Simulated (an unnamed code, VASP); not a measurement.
## Two plane-wave programs on Pt

```
Pt
1.0
     2.66707    0.00000    0.00000
    -1.33353    2.30975    0.00000
     0.00000    0.00000    4.60532
Pt
2
Cartesian
  1.3335 0.7699 3.4540
  0.0000 1.5398 1.1513
```

Alike in both runs: task single point; functional LDA; k mesh 21 × 21 × 10; occupations gaussian, width 0.15 eV; no spin polarisation.

|  | VASP | unnamed code |
| --- | --- | --- |
| version | VASP 6.6.1 | unnamed code |
| potentials or method | VASP PAW LDA potentials, release 64 (Pt), cutoff 520 eV | scalar-relativistic, plane waves, PAW |
| valence electrons in the cell | 20 | 36 |

```tsv
	VASP	unnamed code	unnamed code less VASP
gap on the k mesh at the Fermi level (eV)	none	none	-
pressure (GPa)	16.8	15.9	-0.97
traceless stress, the component that is largest in VASP (GPa)	-2.11	-1.80	+0.312
```

LDA's correlation is that of Perdew and Zunger in VASP and of Perdew and Wang (1992) in the unnamed code. A gap of «none» marks a metal or a gap that the smearing closes. VASP's potentials hold 20 valence electrons a cell and the unnamed code's 36, so a difference there can come from the potentials and not from the codes.

Neither program's run includes spin-orbit coupling.

Time and hardware:

- unnamed code: 1.9 s of wall time on 2 threads of an Intel Xeon 6975P-C (Granite Rapids), started by `dft run input.yaml --threads 2 --pin off --max-ram 4096MiB --backend cpu --events-out ev --progress --plain --runs-dir out`.

Each time is that of a single run on a shared host, so it is rough. A run may also have computed things that aren't shown. The unnamed code was a development build.
